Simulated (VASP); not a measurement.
# Ta (Fd-3m) in VASP: notebook

Ta is run at these levels: PBE, LDA; tasks: electric field gradients.

All numbers are computed with VASP 6.6.1; they aren't measurements. Logs are shortened: lines on timing, memory, paths and dates and some standing lists are left out, and cuts for length are marked.

### Step 1. The cell of the first run

Symmetry: Fd-3m, No. 227, cubic system. Conventional cell: a = 6.107 Å, b = 6.107 Å, c = 6.107 Å, α = 90.00°, β = 90.00°, γ = 90.00°. Ta (site symmetry -43m) has 4 Ta at 2.64 Å within 3.5 Å.

### Step 2. Electric field gradients, PBE

INCAR reads:

```
SYSTEM = Ta
PREC     = Accurate       ! precision mode
ENCUT    = 520            ! plane-wave cutoff, eV
EDIFF    = 1E-8           ! SCF threshold, eV
ISMEAR   = -1             ! smearing method
SIGMA    = 0.03           ! smearing width, eV
LREAL    = .False.        ! projectors in reciprocal space
LASPH    = .True.         ! aspherical terms in the spheres
NELM     = 100            ! most SCF steps
ALGO     = Normal         ! electronic algorithm
ISIF     = 2              ! what is computed and relaxed
LWAVE    = .False.        ! write WAVECAR
LCHARG   = .False.        ! write CHGCAR
GGA      = PE             ! functional
LEFG     = .True.       
NBANDS   = 18             ! bands
```

KPOINTS reads:

```
regular mesh
0
Gamma
  9 9 9
  0 0 0
```

POSCAR reads:

```
Ta
1.0
    0.0000000000      3.0532997162      3.0532997162
    3.0532997162      0.0000000000      3.0532997162
    3.0532997162      3.0532997162      0.0000000000
Ta
2
Direct
    0.0000000000      0.0000000000      0.0000000000
    0.2500000000      0.2500000000      0.2500000000
```

Potentials or basis: VASP PAW PBE potentials, release 64 (Ta_pv).

Launch:

```bash
> cat potpaw_PBE.64/Ta_pv/POTCAR > POTCAR
> mpirun -np 1 vasp_std > vasp.out
```

OUTCAR:

```text
SYSTEM = Ta
   PREC = Accurate
   ENCUT = 520
   EDIFF = 1E-8
   ISMEAR = -1
   LREAL = .False.
   LASPH = .True.
   NELM = 100
   ISIF = 2
   GGA = PE

 ion  position               nearest neighbor table
   1  0.000  0.000  0.000-   2 2.64   2 2.64   2 2.64   2 2.64
   2  0.250  0.250  0.250-   1 2.64   1 2.64   1 2.64   1 2.64

  LATTYP: Found a face centered cubic cell.
 ALAT       =     6.1065994324

  Lattice vectors:

 A1 = (   0.0000000000,   3.0532997162,   3.0532997162)
 A2 = (   3.0532997162,   0.0000000000,   3.0532997162)
 A3 = (   3.0532997162,   3.0532997162,   0.0000000000)

Analysis of symmetry for initial positions (statically):
=====================================================================
 Subroutine PRICEL returns:
 Original cell was already a primitive cell.

 Routine SETGRP: Setting up the symmetry group for a
 face centered cubic supercell.

 Subroutine GETGRP returns: Found 48 space group operations
 (whereof 24 operations were pure point group operations)
 out of a pool of 48 trial point group operations.

The static configuration has the point symmetry T_d .
 The point group associated with its full space group is O_h .

Analysis of symmetry for dynamics (positions and initial velocities):
=====================================================================
 Subroutine PRICEL returns:
 Original cell was already a primitive cell.

 Routine SETGRP: Setting up the symmetry group for a
 face centered cubic supercell.

 Subroutine GETGRP returns: Found 48 space group operations
 (whereof 24 operations were pure point group operations)
 out of a pool of 48 trial point group operations.

The dynamic configuration has the point symmetry T_d .
 The point group associated with its full space group is O_h .

 Subroutine INISYM returns: Found 48 space group operations
 (whereof 24 operations are pure point group operations),
 and found     1 'primitive' translations

----------------------------------------------------------------------------------------

                                     Primitive cell

  volume of cell :      56.9296

  direct lattice vectors                    reciprocal lattice vectors
     0.000000000  3.053299716  3.053299716    -0.163757261  0.163757261  0.163757261
     3.053299716  0.000000000  3.053299716     0.163757261 -0.163757261  0.163757261
     3.053299716  3.053299716  0.000000000     0.163757261  0.163757261 -0.163757261

  length of vectors
     4.318017869  4.318017869  4.318017869     0.283635897  0.283635897  0.283635897

  position of ions in fractional coordinates (direct lattice)
     0.000000000  0.000000000  0.000000000
     0.250000000  0.250000000  0.250000000

  ion indices of the primitive-cell ions
   primitive index   ion index
                 1           1
                 2           2

----------------------------------------------------------------------------------------

 KPOINTS: regular mesh

Automatic generation of k-mesh.
 Grid dimensions read from file:
 generate k-points for:    9    9    9

 Generating k-lattice:

  Cartesian coordinates                     Fractional coordinates (reciprocal lattice)
    -0.018195251  0.018195251  0.018195251     0.111111111  0.000000000  0.000000000
     0.018195251 -0.018195251  0.018195251     0.000000000  0.111111111  0.000000000
     0.018195251  0.018195251 -0.018195251     0.000000000  0.000000000  0.111111111

  Length of vectors
     0.031515100  0.031515100  0.031515100

  Shift w.r.t. Gamma in fractional coordinates (k-lattice)
     0.000000000  0.000000000  0.000000000

 Subroutine IBZKPT returns following result:
 ===========================================

 Found     35 irreducible k-points:

 Following reciprocal coordinates:
            Coordinates               Weight
  0.000000  0.000000  0.000000      1.000000
  0.111111  0.000000  0.000000      8.000000
  0.222222  0.000000  0.000000      8.000000
  0.333333  0.000000  0.000000      8.000000
  0.444444  0.000000  0.000000      8.000000
  0.111111  0.111111  0.000000      6.000000
[... 16 lines left out ...]
 -0.333333  0.333333  0.000000     12.000000
  0.444444  0.444444  0.000000      6.000000
 [... further k-points ...]
   k-points           NKPTS =     35   k-points in BZ     NKDIM =     35   number of bands    NBANDS=     18
   number of dos      NEDOS =    301   number of ions     NIONS =      2
   total plane-waves  NPLWV =  32768
   dimension x,y,z NGX =    32 NGY =   32 NGZ =   32
   dimension x,y,z NGXF=    64 NGYF=   64 NGZF=   64
   ions per type =               2
   NGX,Y,Z   is equivalent  to a cutoff of  12.32, 12.32, 12.32 a.u.
   NGXF,Y,Z  is equivalent  to a cutoff of  24.64, 24.64, 24.64 a.u.
 SYSTEM =  Ta
   PREC   = accura    normal or accurate (medium, high low for compatibility)
   ISTART =      0    job   : 0-new  1-cont  2-samecut
   ICHARG =      2    charge: 1-file 2-atom 10-const
   ISPIN  =      1    spin polarized calculation?
   LNONCOLLINEAR =      F non collinear calculations
   LSORBIT =      F    spin-orbit coupling
   LASPH  =      T    aspherical Exc in radial PAW
   ENCUT  =  520.0 eV  38.22 Ry    6.18 a.u.   8.03  8.03  8.03*2*pi/ulx,y,z
   NELM   =    100;   NELMIN=  2; NELMDL= -5     # of ELM steps
   EDIFF  = 0.1E-07   stopping-criterion for ELM
   LREAL  =      F    real-space projection
   EDIFFG = 0.1E-06   stopping-criterion for IOM
   NSW    =      0    number of steps for IOM
   IBRION =     -1    ionic relax: 0-MD 1-quasi-New 2-CG
   NFREE  =      0    steps in history (QN), initial steepest desc. (CG)
   ISIF   =      2    stress and relaxation
   ISYM   =      2    0-nonsym 1-usesym 2-fastsym
   POTIM  = 0.5000    time-step for ionic-motion
   TEBEG  =    0.0;   TEEND  =   0.0 temperature during run
   PSTRESS=    0.0 pullay stress
   NELECT =      22.0000    total number of electrons
   NUPDOWN=      -1.0000    fix difference up-down
   EMIN   =  10.00;   EMAX   =-10.00  energy-range for DOS
   EFERMI =   0.00;   METHOD = LEGACY
   ISMEAR =    -1;   SIGMA  =   0.03  broadening in eV -4-tet -1-fermi 0-gaus
   EFERMI_NEDOS =   21; number of points for ismear=-14 and -15
   IALGO  =     38    algorithm
   IMIX   =      4    mixing-type and parameters
     AMIX     =   0.40;   BMIX     =  1.00
     AMIX_MAG =   1.60;   BMIX_MAG =  1.00
  volume/ion in A,a.u.               =      28.46       192.09
  Fermi-wavevector in a.u.,A,eV,Ry     =   1.192439  2.253384 19.346281  1.421912
  Thomas-Fermi vector in A             =   2.328477
   LORBIT       =      0    0 simple, 1 ext, 2 COOP (PROOUT), +10 PAW based schemes
   GGA     = PE    functional components
   LHFCALC =     F    Hartree Fock is set to
   AEXX    =    0.0000 exact exchange contribution
   IVDW    =     0    specifies the selected vdW correction
   LEPSILON=     F    determine dielectric tensor
   LRPA    =     F    only Hartree local field effects (RPA)
 non-spin polarized calculation
  energy-cutoff  :      520.00
  volume of cell :       56.93
 maximum number of plane-waves:      1550
   NGX = 17   NGY = 17   NGZ = 17

 number of electron      22.0000002 magnetization

 Free energy of the ion-electron system (eV)
  ---------------------------------------------------
  ext. energy  EPLUGINS =         0.00000000
  ---------------------------------------------------
  free energy    TOTEN  =       -17.86489890 eV

  energy without entropy =      -17.85312076  energy(sigma->0) =      -17.85900983

 E-fermi :   1.9917     XC(G=0): -10.0040

 val. band max:        1.9872274710   @ k =  -0.4444   0.3333   0.1111
 cond. band min:       1.9962699877   @ k =   0.3333   0.0000   0.0000
 fundamental gap:      0.0090425167
 Fermi energy:         1.9916840008

 k-point     1 :       0.0000    0.0000    0.0000
  band No.  band energies     occupation
      1     -32.1429      2.00000
      2     -32.1429      2.00000
      3     -32.1429      2.00000
      4     -31.3513      2.00000
      5     -31.3513      2.00000
      6     -31.3513      2.00000
[... 10 lines left out ...]
     17       7.7787      0.00000
     18      11.8657      0.00000

 k-point     2 :       0.1111    0.0000    0.0000
  band No.  band energies     occupation
      1     -32.1540      2.00000
      2     -32.1540      2.00000
      3     -32.1414      2.00000
      4     -31.3546      2.00000
      5     -31.3395      2.00000
      6     -31.3395      2.00000
[... 10 lines left out ...]
     17       7.7337      0.00000
     18      11.5806      0.00000
[... 442 lines left out ...]
 k-point    24 :       0.4444    0.4444    0.0000
  band No.  band energies     occupation
      1     -32.3113      2.00000
      2     -32.3113      2.00000
      3     -31.8287      2.00000
      4     -31.6924      2.00000
      5     -31.1711      2.00000
      6     -31.1711      2.00000
[... 10 lines left out ...]
     17       7.5520      0.00000
     18       7.5522      0.00000

 [... further k-points ...]
[... 5 lines left out ...]
  --------------------------------------------------------------------------------------
  -------------------------------------------------------------------------------------
  Total        0.0109827      0.0109827      0.0109827      0.0000000      0.0000000     -0.0000000
  in kB        0.3090877      0.3090877      0.3090877      0.0000000      0.0000000     -0.0000000
  external PRESSURE =       0.3090877 kB  Pullay stress =       0.0000000 kB

 VOLUME and BASIS-vectors are now :
 -----------------------------------------------------------------------------
  energy-cutoff  :      520.00
  volume of cell :       56.93
      direct lattice vectors                 reciprocal lattice vectors
     0.000000000  3.053299716  3.053299716    -0.163757261  0.163757261  0.163757261
     3.053299716  0.000000000  3.053299716     0.163757261 -0.163757261  0.163757261
     3.053299716  3.053299716  0.000000000     0.163757261  0.163757261 -0.163757261

 POSITION                                       TOTAL-FORCE (eV/Angst)
 -----------------------------------------------------------------------------------
      0.00000      0.00000      0.00000         0.000000      0.000000      0.000000
      1.52665      1.52665      1.52665        -0.000000     -0.000000     -0.000000
 -----------------------------------------------------------------------------------
    total drift:                               -0.000000      0.000000      0.000000

  FREE ENERGIE OF THE ION-ELECTRON SYSTEM (eV)
  ---------------------------------------------------
  free  energy   TOTEN  =       -17.8648988986 eV

  energy  without entropy=      -17.8531207597  energy(sigma->0) =      -17.85900983

 Electric field gradients (V/A^2)
---------------------------------------------------------------------
 ion       V_xx      V_yy      V_zz      V_xy      V_xz      V_yz
---------------------------------------------------------------------
   1      -0.000    -0.000     0.000    -0.001    -0.001    -0.001
   2       0.000    -0.000     0.000    -0.001    -0.001    -0.001
---------------------------------------------------------------------

 Electric field gradients after diagonalization (V/A^2)
 (convention: |V_zz| > |V_xx| > |V_yy|)
----------------------------------------------------------------------
 ion       V_xx      V_yy      V_zz     asymmetry (V_yy - V_xx)/ V_zz
----------------------------------------------------------------------
   1       0.001     0.001    -0.001       0.000
   2       0.001     0.001    -0.001       0.000
----------------------------------------------------------------------

           NMR quadrupolar parameters

 Cq : quadrupolar parameter    Cq=e*Q*V_zz/h
 eta: asymmetry parameters     (V_yy - V_xx)/ V_zz
 Q  : nuclear electric quadrupole moment in mb (millibarn)
----------------------------------------------------------------------
 ion       Cq(MHz)       eta       Q (mb)
----------------------------------------------------------------------
   1      -0.000       0.000       1.000
   2      -0.000       0.000       1.000
----------------------------------------------------------------------
```

Wall time 44 s (1 thread of Intel Xeon 8259CL, shared host); peak memory 0.18 GiB.

Results:

- Free energy: -17.8649 eV
- Pressure: 0.0 GPa
- Band gap on the k mesh: zero (band 11 reaches 2.36 eV, above the bottom of band 12 at 1.70 eV)

Caveat: without QUAD_EFG the Cq values of the log hold for a quadrupole moment of 1 mb, not for the nuclei; spin-orbit coupling is left out, which moves the levels of the heavy elements.

(Continued in part 2 of 3.)
